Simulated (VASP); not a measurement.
# W (R-3m) in VASP: a series of runs

The runs below take W through single point, with PBE.

Program: VASP 6.6.1. These are calculated values, not measurements. Logs are shortened: lines on timing, memory, paths and dates and some standing lists are left out, and cuts for length are marked.

## 1. The cell of the first run

It takes space group R-3m (No. 166, trigonal). The conventional cell has a = 6.507 Å, b = 6.507 Å, c = 16.646 Å, α = 90.00°, β = 90.00°, γ = 120.00°. W (site symmetry m) has 6 W at 2.21 to 2.39 Å within 2.9 Å. Within 3.1 Å of W (site symmetry m) lie 7 W at 2.36 to 2.66 Å.

## 2. Single point, PBE

INCAR

```
SYSTEM = W
ALGO = Fast ; EDIFF = 1E-6
ENCUT = 520 ; GGA = PE
ISIF = 2 ; ISMEAR = 0
LASPH = .TRUE. ; LCHARG = .FALSE.
LREAL = .FALSE. ; LWAVE = .FALSE.
NBANDS = 96 ; NELM = 60
PREC = Accurate ; SIGMA = 0.1
```

KPOINTS

```
k-points
0
G
  3 3 3
  0 0 0
```

POSCAR

```
W
1.0
    3.2536682570      1.8785062441      5.5488128798
   -3.2536682570      1.8785062441      5.5488128798
    0.0000000000     -3.7570124880      5.5488128798
W
12
Direct
    0.0101900000      0.6536100000      0.0101900000
    0.0101900000      0.0101900000      0.6536100000
    0.6536100000      0.0101900000      0.0101900000
    0.9898100000      0.3463900000      0.9898100000
    0.3463900000      0.9898100000      0.9898100000
    0.9898100000      0.9898100000      0.3463900000
    0.2211800000      0.6306000000      0.2211800000
    0.2211800000      0.2211800000      0.6306000000
    0.6306000000      0.2211800000      0.2211800000
    0.7788200000      0.3694000000      0.7788200000
    0.3694000000      0.7788200000      0.7788200000
    0.7788200000      0.7788200000      0.3694000000
```

Potentials or basis: VASP PAW PBE potentials, release 64 (W_sv).

On the command line:

```sh
cat potpaw_PBE.64/W_sv/POTCAR > POTCAR
mpirun -np 1 vasp_std > vasp.out
```

OUTCAR:

```text
SYSTEM = W
   EDIFF = 1E-6
   ENCUT = 520
   GGA = PE
   ISIF = 2
   ISMEAR = 0
   LASPH = .TRUE.
   LREAL = .FALSE.
   NELM = 60
   PREC = Accurate

 ion  position               nearest neighbor table
   1  0.010  0.654  0.010-   4 2.21   3 2.32   2 2.32   7 2.38  12 2.39  11 2.39
   2  0.010  0.010  0.654-   6 2.21   3 2.32   1 2.32   8 2.38  10 2.39  11 2.39
   3  0.654  0.010  0.010-   5 2.21   1 2.32   2 2.32   9 2.38  12 2.39  10 2.39
   4  0.990  0.346  0.990-   1 2.21   5 2.32   6 2.32  10 2.38   8 2.39   9 2.39
   5  0.346  0.990  0.990-   3 2.21   4 2.32   6 2.32  11 2.38   8 2.39   7 2.39
   6  0.990  0.990  0.346-   2 2.21   4 2.32   5 2.32  12 2.38   9 2.39   7 2.39
   7  0.221  0.631  0.221-  11 2.36  12 2.36   1 2.38   6 2.39   5 2.39   9 2.66   8 2.66
   8  0.221  0.221  0.631-  10 2.36  11 2.36   2 2.38   4 2.39   5 2.39   7 2.66   9 2.66
   9  0.631  0.221  0.221-  10 2.36  12 2.36   3 2.38   6 2.39   4 2.39   7 2.66   8 2.66
  10  0.779  0.369  0.779-   9 2.36   8 2.36   4 2.38   2 2.39   3 2.39  11 2.66  12 2.66
  11  0.369  0.779  0.779-   7 2.36   8 2.36   5 2.38   2 2.39   1 2.39  10 2.66  12 2.66
  12  0.779  0.779  0.369-   7 2.36   9 2.36   6 2.38   3 2.39   1 2.39  10 2.66  11 2.66

  LATTYP: Found a trigonal (rhomboedric) cell.
 ALAT       =     6.7010795556
 COS(alpha) =     0.5284942553

  Lattice vectors:

 A1 = (   3.2536682570,   1.8785062441,   5.5488128798)
 A2 = (  -3.2536682570,   1.8785062441,   5.5488128798)
 A3 = (   0.0000000000,  -3.7570124880,   5.5488128798)

Analysis of symmetry for initial positions (statically):
=====================================================================
 Subroutine PRICEL returns:
 Original cell was already a primitive cell.

 Routine SETGRP: Setting up the symmetry group for a
 trigonal (rhombohedral) supercell.

 Subroutine GETGRP returns: Found 12 space group operations
 (whereof 12 operations were pure point group operations)
 out of a pool of 12 trial point group operations.

The static configuration has the point symmetry D_3d.

Analysis of symmetry for dynamics (positions and initial velocities):
=====================================================================
 Subroutine PRICEL returns:
 Original cell was already a primitive cell.

 Routine SETGRP: Setting up the symmetry group for a
 trigonal (rhombohedral) supercell.

 Subroutine GETGRP returns: Found 12 space group operations
 (whereof 12 operations were pure point group operations)
 out of a pool of 12 trial point group operations.

The dynamic configuration has the point symmetry D_3d.

 Subroutine INISYM returns: Found 12 space group operations
 (whereof 12 operations are pure point group operations),
 and found     1 'primitive' translations

----------------------------------------------------------------------------------------

                                     Primitive cell

  volume of cell :     203.4873

  direct lattice vectors                    reciprocal lattice vectors
     3.253668257  1.878506244  5.548812880     0.153672704  0.088722977  0.060072909
    -3.253668257  1.878506244  5.548812880    -0.153672704  0.088722977  0.060072909
     0.000000000 -3.757012488  5.548812880     0.000000000 -0.177445954  0.060072909

  length of vectors
     6.701079556  6.701079556  6.701079556     0.187338787  0.187338787  0.187338787

  position of ions in fractional coordinates (direct lattice)
     0.010190000  0.653610000  0.010190000
     0.010190000  0.010190000  0.653610000
     0.653610000  0.010190000  0.010190000
     0.989810000  0.346390000  0.989810000
     0.346390000  0.989810000  0.989810000
     0.989810000  0.989810000  0.346390000
     0.221180000  0.630600000  0.221180000
     0.221180000  0.221180000  0.630600000
     0.630600000  0.221180000  0.221180000
     0.778820000  0.369400000  0.778820000
     0.369400000  0.778820000  0.778820000
     0.778820000  0.778820000  0.369400000

  ion indices of the primitive-cell ions
   primitive index   ion index
                 1           1
                 2           2
                 3           3
                 4           4
                 5           5
                 6           6
                 7           7
                 8           8
                 9           9
                10          10
                11          11
                12          12

----------------------------------------------------------------------------------------

 KPOINTS: k-points

Automatic generation of k-mesh.
 Grid dimensions read from file:
 generate k-points for:    3    3    3

 Generating k-lattice:

  Cartesian coordinates                     Fractional coordinates (reciprocal lattice)
     0.051224235  0.029574326  0.020024303     0.333333333 -0.000000000  0.000000000
    -0.051224235  0.029574326  0.020024303    -0.000000000  0.333333333  0.000000000
     0.000000000 -0.059148651  0.020024303    -0.000000000 -0.000000000  0.333333333

  Length of vectors
     0.062446262  0.062446262  0.062446262

  Shift w.r.t. Gamma in fractional coordinates (k-lattice)
     0.000000000  0.000000000  0.000000000

 Subroutine IBZKPT returns following result:
 ===========================================

 Found      6 irreducible k-points:

 Following reciprocal coordinates:
            Coordinates               Weight
  0.000000  0.000000  0.000000      1.000000
  0.333333 -0.000000 -0.000000      6.000000
  0.333333  0.333333 -0.000000      6.000000
 -0.333333  0.333333  0.000000      6.000000
  0.333333  0.333333  0.333333      2.000000
 -0.333333  0.333333  0.333333      6.000000
   k-points           NKPTS =      6   k-points in BZ     NKDIM =      6   number of bands    NBANDS=     96
   number of dos      NEDOS =    301   number of ions     NIONS =     12
   total plane-waves  NPLWV = 125000
   dimension x,y,z NGX =    50 NGY =   50 NGZ =   50
   dimension x,y,z NGXF=   100 NGYF=  100 NGZF=  100
   ions per type =              12
   NGX,Y,Z   is equivalent  to a cutoff of  12.40, 12.40, 12.40 a.u.
   NGXF,Y,Z  is equivalent  to a cutoff of  24.81, 24.81, 24.81 a.u.
 SYSTEM =  W
   PREC   = accura    normal or accurate (medium, high low for compatibility)
   ISTART =      0    job   : 0-new  1-cont  2-samecut
   ICHARG =      2    charge: 1-file 2-atom 10-const
   ISPIN  =      1    spin polarized calculation?
   LNONCOLLINEAR =      F non collinear calculations
   LSORBIT =      F    spin-orbit coupling
   LASPH  =      T    aspherical Exc in radial PAW
   ENCUT  =  520.0 eV  38.22 Ry    6.18 a.u.  12.46 12.46 12.46*2*pi/ulx,y,z
   NELM   =     60;   NELMIN=  2; NELMDL= -5     # of ELM steps
   EDIFF  = 0.1E-05   stopping-criterion for ELM
   LREAL  =      F    real-space projection
   EDIFFG = 0.1E-04   stopping-criterion for IOM
   NSW    =      0    number of steps for IOM
   IBRION =     -1    ionic relax: 0-MD 1-quasi-New 2-CG
   NFREE  =      0    steps in history (QN), initial steepest desc. (CG)
   ISIF   =      2    stress and relaxation
   ISYM   =      2    0-nonsym 1-usesym 2-fastsym
   POTIM  = 0.5000    time-step for ionic-motion
   TEBEG  =    0.0;   TEEND  =   0.0 temperature during run
   PSTRESS=    0.0 pullay stress
   NELECT =     168.0000    total number of electrons
   NUPDOWN=      -1.0000    fix difference up-down
   EMIN   =  10.00;   EMAX   =-10.00  energy-range for DOS
   EFERMI =   0.00;   METHOD = LEGACY
   ISMEAR =     0;   SIGMA  =   0.10  broadening in eV -4-tet -1-fermi 0-gaus
   EFERMI_NEDOS =   21; number of points for ismear=-14 and -15
   IALGO  =     68    algorithm
   IMIX   =      4    mixing-type and parameters
     AMIX     =   0.40;   BMIX     =  1.00
     AMIX_MAG =   1.60;   BMIX_MAG =  1.00
  volume/ion in A,a.u.               =      16.96       114.43
  Fermi-wavevector in a.u.,A,eV,Ry     =   1.535791  2.902225 32.091445  2.358655
  Thomas-Fermi vector in A             =   2.642530
   LORBIT       =      0    0 simple, 1 ext, 2 COOP (PROOUT), +10 PAW based schemes
   GGA     = PE    functional components
   LHFCALC =     F    Hartree Fock is set to
   AEXX    =    0.0000 exact exchange contribution
   IVDW    =     0    specifies the selected vdW correction
   LEPSILON=     F    determine dielectric tensor
   LRPA    =     F    only Hartree local field effects (RPA)
 non-spin polarized calculation
 RMM-DIIS sequential band-by-band and
 Gauss-broadening in eV      SIGMA  =   0.10
  energy-cutoff  :      520.00
  volume of cell :      203.49
 maximum number of plane-waves:      5511
 NGX is ok and might be reduce to    50

 number of electron     168.0000010 magnetization

 Free energy of the ion-electron system (eV)
  ---------------------------------------------------
  ext. energy  EPLUGINS =         0.00000000
  ---------------------------------------------------
  free energy    TOTEN  =      -112.32116450 eV

  energy without entropy =     -112.22743831  energy(sigma->0) =     -112.27430141

 E-fermi :   9.9808     XC(G=0): -12.6547

 val. band max:        9.9559193765   @ k =   0.3333   0.3333  -0.0000
 cond. band min:       9.9881387556   @ k =   0.3333  -0.0000  -0.0000
 fundamental gap:      0.0322193791
 Fermi energy:         9.9808020275

 k-point     1 :       0.0000    0.0000    0.0000
  band No.  band energies     occupation
      1     -63.8921      2.00000
      2     -63.5102      2.00000
      3     -63.5102      2.00000
      4     -63.4258      2.00000
      5     -63.4235      2.00000
      6     -63.4069      2.00000
[... 88 lines left out ...]
     95      12.2342      0.00000
     96      12.3584      0.00000

 k-point     2 :       0.3333   -0.0000   -0.0000
  band No.  band energies     occupation
      1     -63.8499      2.00000
      2     -63.6131      2.00000
      3     -63.5109      2.00000
      4     -63.5052      2.00000
      5     -63.4069      2.00000
      6     -63.3971      2.00000
[... 484 lines left out ...]
     95      12.3203      0.00000
     96      12.4039      0.00000

------------------------ aborting loop because EDIFF is reached ----------------------------------------

  FORCE on cell =-STRESS in cart. coord.  units (eV):
  Direction    XX          YY          ZZ          XY          YZ          ZX
  --------------------------------------------------------------------------------------
  -------------------------------------------------------------------------------------
  Total      119.5271632    119.5271632    152.0370232     -0.0000000      0.0000000      0.0000000
  in kB      941.1090535    941.1090535   1197.0786828     -0.0000000      0.0000000      0.0000000
  external PRESSURE =    1026.4322632 kB  Pullay stress =       0.0000000 kB

 VOLUME and BASIS-vectors are now :
 -----------------------------------------------------------------------------
  energy-cutoff  :      520.00
  volume of cell :      203.49
      direct lattice vectors                 reciprocal lattice vectors
     3.253668257  1.878506244  5.548812880     0.153672704  0.088722977  0.060072909
    -3.253668257  1.878506244  5.548812880    -0.153672704  0.088722977  0.060072909
     0.000000000 -3.757012488  5.548812880     0.000000000 -0.177445954  0.060072909

 POSITION                                       TOTAL-FORCE (eV/Angst)
 -----------------------------------------------------------------------------------
     -2.09348      1.20867      3.73984         3.968921     -2.291457     -1.757367
      0.00000     -2.41734      3.73984         0.000000      4.582915     -1.757367
      2.09348      1.20867      3.73984        -3.968921     -2.291457     -1.757367
      2.09348     -1.20867     12.90659        -3.968921      2.291457      1.757367
     -2.09348     -1.20867     12.90659         3.968921      2.291457      1.757367
      0.00000      2.41734     12.90659         0.000000     -4.582915      1.757367
     -1.33212      0.76910      5.95365         8.002083     -4.620005      1.536134
      0.00000     -1.53820      5.95365         0.000000      9.240009      1.536134
      1.33212      0.76910      5.95365        -8.002083     -4.620005      1.536134
      1.33212     -0.76910     10.69278        -8.002083      4.620005     -1.536134
     -1.33212     -0.76910     10.69278         8.002083      4.620005     -1.536134
      0.00000      1.53820     10.69278         0.000000     -9.240009     -1.536134
 -----------------------------------------------------------------------------------
    total drift:                               -0.000000     -0.000000      0.000000

  FREE ENERGIE OF THE ION-ELECTRON SYSTEM (eV)
  ---------------------------------------------------
  free  energy   TOTEN  =      -112.3211645041 eV

  energy  without entropy=     -112.2274383106  energy(sigma->0) =     -112.27430141
```

Run time: 4.4 min. Hardware: 1 thread of Intel Xeon 6975P-C (Granite Rapids), shared host; peak memory 0.38 GiB.

What came out:

| Property | Result |
| --- | --- |
| Free energy | -112.3212 eV |
| Pressure | 102.6 GPa |
| Largest force | 9.367 eV/Å |
| Band gap on the k mesh | zero (bands 84 and 85 overlap by 0.17 eV) |

Forces in eV/Å, atoms in the order of the input:
```
W    3.969 -2.291 -1.757
W    0.000  4.583 -1.757
W   -3.969 -2.291 -1.757
W   -3.969  2.291  1.757
W    3.969  2.291  1.757
W    0.000 -4.583  1.757
W    8.002 -4.620  1.536
W    0.000  9.240  1.536
W   -8.002 -4.620  1.536
W   -8.002  4.620 -1.536
W    8.002  4.620 -1.536
W    0.000 -9.240 -1.536
```

Stress tensor (GPa, compression positive):
```
 94.11   0.00   0.00
  0.00  94.11   0.00
  0.00   0.00 119.71
```

Caveat: the k points lie up to 0.39 Å⁻¹ apart; spin-orbit coupling is left out, which moves the levels of the heavy elements; forces of over 1 eV/Å act on the atoms, so gaps and moduli don't describe the material at rest.

## 3. Single point, PBE

This run uses another cell than the first one, of 19.57 Å³/atom.

INCAR

```
SYSTEM = W
ALGO     = Fast           ! electronic algorithm
EDIFF    = 1E-7           ! SCF threshold, eV
ENCUT    = 520            ! plane-wave cutoff, eV
GGA      = PE             ! functional
ISIF     = 2              ! what is computed and relaxed
ISMEAR   = 0              ! smearing method
LASPH    = .TRUE.         ! aspherical terms in the spheres
LCHARG   = .TRUE.         ! write CHGCAR
LELF     = .TRUE.         ! ELF
LREAL    = .FALSE.        ! projectors in reciprocal space
LVHAR    = .TRUE.       
LWAVE    = .FALSE.        ! write WAVECAR
NBANDS   = 96             ! bands
NELM     = 80             ! most SCF steps
PREC     = Accurate       ! precision mode
SIGMA    = 0.1            ! smearing width, eV
```

KPOINTS is that of step 2.

POSCAR

```
W
1.0
    2.7208583578      1.5708883053      9.1582409552
   -2.7208583578      1.5708883053      9.1582409552
    0.0000000000     -3.1417766105      9.1582409553
W
12
Direct
    0.0455674462      0.5496444595      0.0455674462
    0.0455674462      0.0455674462      0.5496444595
    0.5496444595      0.0455674462      0.0455674462
    0.9544325538      0.4503555405      0.9544325538
    0.4503555405      0.9544325538      0.9544325538
    0.9544325538      0.9544325538      0.4503555405
    0.2070309452      0.7069935315      0.2070309452
    0.2070309452      0.2070309452      0.7069935315
    0.7069935315      0.2070309452      0.2070309452
    0.7929690548      0.2930064685      0.7929690548
    0.2930064685      0.7929690548      0.7929690548
    0.7929690548      0.7929690548      0.2930064685
```

Potentials or basis: VASP PAW PBE potentials, release 64 (W_sv).

On the command line:

```sh
cat potpaw_PBE.64/W_sv/POTCAR > POTCAR
mpirun -np 1 vasp_std > vasp.out
```

OUTCAR:

```text
SYSTEM = W
   EDIFF = 1E-7
   ENCUT = 520
   GGA = PE
   ISIF = 2
   ISMEAR = 0
   LASPH = .TRUE.
   LREAL = .FALSE.
   NELM = 80
   PREC = Accurate

 ion  position               nearest neighbor table
   1  0.046  0.550  0.046-   4 2.58  11 2.68  12 2.68   2 2.70   3 2.70   2 2.74   3 2.74
   2  0.046  0.046  0.550-   6 2.58  10 2.68  11 2.68   3 2.70   1 2.70   1 2.74   3 2.74
   3  0.550  0.046  0.046-   5 2.58  10 2.68  12 2.68   2 2.70   1 2.70   2 2.74   1 2.74
   4  0.954  0.450  0.954-   1 2.58   9 2.68   8 2.68   6 2.70   5 2.70   6 2.74   5 2.74
   5  0.450  0.954  0.954-   3 2.58   7 2.68   8 2.68   6 2.70   4 2.70   6 2.74   4 2.74
[... 812 lines left out ...]
  energy-cutoff  :      520.00
  volume of cell :      234.86
      direct lattice vectors                 reciprocal lattice vectors
     2.720858358  1.570888305  9.158240955     0.183765538  0.106097083  0.036397091
    -2.720858358  1.570888305  9.158240955    -0.183765538  0.106097083  0.036397091
     0.000000000 -3.141776611  9.158240955     0.000000000 -0.212194166  0.036397091

 POSITION                                       TOTAL-FORCE (eV/Angst)
 -----------------------------------------------------------------------------------
     -1.37152      0.79185      5.86841         0.006971     -0.004025      0.020128
      0.00000     -1.58370      5.86841        -0.000000      0.008049      0.020128
      1.37152      0.79185      5.86841        -0.006971     -0.004025      0.020128
      1.37152     -0.79185     21.60631        -0.006971      0.004025     -0.020128
     -1.37152     -0.79185     21.60631         0.006971      0.004025     -0.020128
      0.00000      1.58370     21.60631        -0.000000     -0.008049     -0.020128
     -1.36033      0.78539     10.26690         0.014317     -0.008266     -0.009526
      0.00000     -1.57077     10.26690        -0.000000      0.016532     -0.009526
      1.36033      0.78539     10.26690        -0.014317     -0.008266     -0.009526
      1.36033     -0.78539     17.20783        -0.014317      0.008266      0.009526
     -1.36033     -0.78539     17.20783         0.014317      0.008266      0.009526
      0.00000      1.57077     17.20783        -0.000000     -0.016532      0.009526
 -----------------------------------------------------------------------------------
    total drift:                               -0.000000     -0.000000      0.000000

  FREE ENERGIE OF THE ION-ELECTRON SYSTEM (eV)
  ---------------------------------------------------
  free  energy   TOTEN  =      -139.5342979659 eV

  energy  without entropy=     -139.4666292458  energy(sigma->0) =     -139.50046361
```

OSZICAR:

```text
N       E                     dE             d eps       ncg     rms          rms(c)
DAV:   1     0.252392697562E+04    0.25239E+04   -0.98860E+04  1176   0.200E+03
DAV:   2     0.522232097126E+02   -0.24717E+04   -0.24342E+04  1152   0.666E+02
DAV:   3    -0.133373239705E+03   -0.18560E+03   -0.17603E+03  1400   0.160E+02
DAV:   4    -0.144805991357E+03   -0.11433E+02   -0.10900E+02  1392   0.310E+01
[... 14 lines left out ...]
RMM:  19    -0.139534296659E+03   -0.11854E-05   -0.11840E-05   985   0.253E-03    0.467E-04
RMM:  20    -0.139534297479E+03   -0.82080E-06   -0.82019E-06   952   0.165E-03    0.227E-04
RMM:  21    -0.139534297740E+03   -0.26090E-06   -0.27796E-06   869   0.104E-03    0.198E-04
RMM:  22    -0.139534297906E+03   -0.16572E-06   -0.18295E-06   799   0.677E-04    0.987E-05
RMM:  23    -0.139534297966E+03   -0.59896E-07   -0.71768E-07   549   0.491E-04
   1 F= -.13953430E+03 E0= -.13950046E+03  d E =-.676687E-01
```

stdout:

```text
POSCAR found type information on POSCAR W
 POSCAR found :  1 types and      12 ions
 scaLAPACK will be used
 LDA part: xc-table for (Slater+PW92), standard interpolation
 POSCAR, INCAR and KPOINTS ok, starting setup
 FFT: planning ... GRIDC
 FFT: planning ... GRID_SOFT
 FFT: planning ... GRID
 WAVECAR not read
 entering main loop
```

Run time: 19 min. Hardware: 1 thread of Intel Xeon 6975P-C (Granite Rapids), shared host; peak memory 0.72 GiB.

What came out:

```yaml
Free_energy: -139.5343 eV
Pressure: 0.4 GPa
Largest_force: 0.022 eV/Å
Band_gap_on_the_k_mesh: zero (bands 84 and 85 overlap by 1.78 eV)
```

Forces in eV/Å, atoms in the order of the input:
```
W    0.007 -0.004  0.020
W    0.000  0.008  0.020
W   -0.007 -0.004  0.020
W   -0.007  0.004 -0.020
W    0.007  0.004 -0.020
W    0.000 -0.008 -0.020
W    0.014 -0.008 -0.010
W    0.000  0.017 -0.010
W   -0.014 -0.008 -0.010
W   -0.014  0.008  0.010
W    0.014  0.008  0.010
W    0.000 -0.017  0.010
```

Caveat: the k points lie up to 0.45 Å⁻¹ apart, too coarse for converged energies and pressures of a metal; spin-orbit coupling is left out, which moves the levels of the heavy elements.

The gap in the log of VASP goes by the Fermi energy; the results here count the filled bands.